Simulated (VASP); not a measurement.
Runs of VASP 6.6.1 on SiC. The cell holds a slab with vacuum, 2 atoms: a = 3.078 Å, b = 3.078 Å, c = 24.600 Å, α = 90.00°, β = 90.00°, γ = 120.00°. 

```tsv
level	potentials or basis	k mesh	cutoff (eV)	grid for exact exchange (PRECFOCK)	share of exact exchange	screening parameter	gap on the mesh (eV)
LDA	VASP PAW LDA potentials, release 64 (Si, C)	6 × 6 × 1	520	-	-	-	2.49
HSE06	VASP PAW PBE potentials, release 64 (Si, C)	6 × 6 × 1	520	Normal	0.25	0.2079 1/Å	3.37
r2SCAN	VASP PAW PBE potentials, release 64 (Si, C)	9 × 9 × 1	580	-	-	-	(a)
PBE	VASP PAW PBE potentials, release 64 (Si, C)	6 × 6 × 1	520	-	-	-	2.57
```

Alike in all rows: task single point; no spin polarisation; cell as given; smearing gaussian 0.01 eV.

Problem. Fill in the values left out.

Solution. (a) 2.90.

A k mesh can miss the band edges.

Timing: 4 timed runs behind this (inputs of 2 atoms) took 26 s to 5 min of wall time each, on one MPI rank of Intel Xeon (Emerald Rapids) or Intel Xeon 8481C. The hosts were shared with other jobs, which can slow a run.
